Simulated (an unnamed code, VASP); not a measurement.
One calculation of Ge, two programs

```xyz
3
Lattice="4.9794 0.0000 0.0000 -2.4897 4.3123 0.0000 0.0000 0.0000 2.8134" Properties=species:S:1:pos:R:3 pbc="T T T"
Ge    4.9794    0.0000    2.8134
Ge    0.0000    2.8748    1.4067
Ge    2.4897    1.4374    1.4067
```

Alike in both runs: task single point; functional LDA; k mesh 9 × 9 × 13; occupations fermi-dirac, width 0.1 eV; no spin polarisation.

```csv
,VASP,unnamed code
version,VASP 6.6.1,unnamed code
potentials or method,"VASP PAW LDA potentials, release 64 (Ge_d), cutoff 520 eV","plane waves (420 eV) with PAW, scalar-relativistic"
valence electrons in the cell,42,42
```

```tsv
	VASP	unnamed code	unnamed code less VASP
pressure (GPa)	-7.1	-7.0	+0.11
traceless stress, the component that is largest in VASP (GPa)	2.44	2.43	-0.008
```

LDA's correlation is that of Perdew and Zunger in VASP and of Perdew and Wang (1992) in the unnamed code.

Time and hardware:

- unnamed code: 5.8 s of wall time on 2 threads of an Arm Neoverse V1.

Each time is that of a single run on a shared host, so it is rough. A time includes anything else that the run computed. The unnamed code was a development build. These times show the scale of the cost.
